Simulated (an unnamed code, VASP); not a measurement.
Ge4H in VASP and in the unnamed code

File INCAR:

```
  PREC = Accurate
  ENCUT = 520
  EDIFF = 1E-7
  ISMEAR = 0
  SIGMA = 0.1
  LREAL = False
  LASPH = True
  NELM = 80
  ALGO = Normal
  ISIF = 2
  LWAVE = False
  LCHARG = True
  LDIPOL = True
  IDIPOL = 3
  DIPOL = 0.5 0.5 0.328
  GGA = PE
  IVDW = 12
  LELF = True
  LVHAR = True
  LVACPOTAV = True
  NBANDS = 36
```

Contents of KPOINTS:

```
regular mesh
0
Gamma
  7 7 1
```

Contents of POSCAR:

```
Ge4H
1.0
    4.0303587907      0.0000000000      0.0000000000
    0.0000000000      4.0303587907      0.0000000000
    0.0000000000      0.0000000000     21.6416627718
Ge H
4 1
Direct
    0.0000000000      0.5000000000      0.1848286817
    0.0000000000      0.0000000000      0.2506714513
    0.5000000000      0.0000000000      0.3196569899
    0.5000000000      0.5000000000      0.3854446333
    0.8750000000      0.8750000000      0.5009625594
```

Input for the unnamed code:

```yaml
crystal:
  lattice:
    - [4.0303587907, 0.0, 0.0]
    - [0.0, 4.0303587907, 0.0]
    - [0.0, 0.0, 21.6416627718]
  atoms:
    - { symbol: Ge, position: [0.0, 0.5, 0.1848286817] }
    - { symbol: Ge, position: [0.0, 0.0, 0.2506714513] }
    - { symbol: Ge, position: [0.5, 0.0, 0.3196569899] }
    - { symbol: Ge, position: [0.5, 0.5, 0.3854446333] }
    - { symbol: H, position: [0.875, 0.875, 0.5009625594] }
basis:
  ecutwfc: 420
kpoints:
  mp_grid: { grid: [7, 7, 1] }
hamiltonian:
  xc: pbe
  pseudopotentials: { kind: paw, paw: { folder: soft_1 } }
  dispersion: d3bj
scf:
  occupations: { method: gaussian, width: 0.1 }
output:
  forces: true
  eigenvalues: true
efield:
  axis: 3
  dipole_correction: true
  ramp_width: 0.04
```

Alike in both runs: task single point; functional PBE; dispersion D3(BJ); k mesh 7 × 7 × 1; occupations gaussian, width 0.1 eV; no spin polarisation.

```csv
,VASP,unnamed code
version,VASP 6.6.1,unnamed code
potentials or method,"VASP PAW PBE potentials, release 64 (Ge_d, H)","scalar-relativistic, plane waves, PAW"
plane-wave cutoff (eV),520,420
valence electrons in the cell,57,57
```

VASP gave:

| Item | Value |
| --- | --- |
| gap on the k mesh at the Fermi level (eV) | none |
| rms of the force components (eV/Å) | 0.301 |
| work function, face that differs most (eV) | 4.94 |

Problem. Which values does the unnamed code return?

Solution. gap on the k mesh at the Fermi level (eV): none; rms of the force components (eV/Å): 0.300; work function, face that differs most (eV): 4.93.

Atom by atom the forces differ by 0.001 eV/Å (rms over components). A gap of «none» marks a metal or a gap that the smearing closes.

Cost of the runs:

|  | VASP | unnamed code |
| --- | --- | --- |
| wall time | not given | 28 s |
| run on | 1 core | 1 thread |
| processor | Intel Xeon 8259CL | Arm Neoverse V2 |
| launch command | `mpirun -np 1 vasp_std > vasp.out` | `dft run input.yaml --threads 1 --pin off --max-ram 3072MiB --backend cpu --events-out ev --progress --plain --runs-dir out` |

Each run was timed once on a host shared with other jobs, which can slow it. A run may also have computed things that aren't shown. The unnamed code was a development build. These times show the scale of the cost.
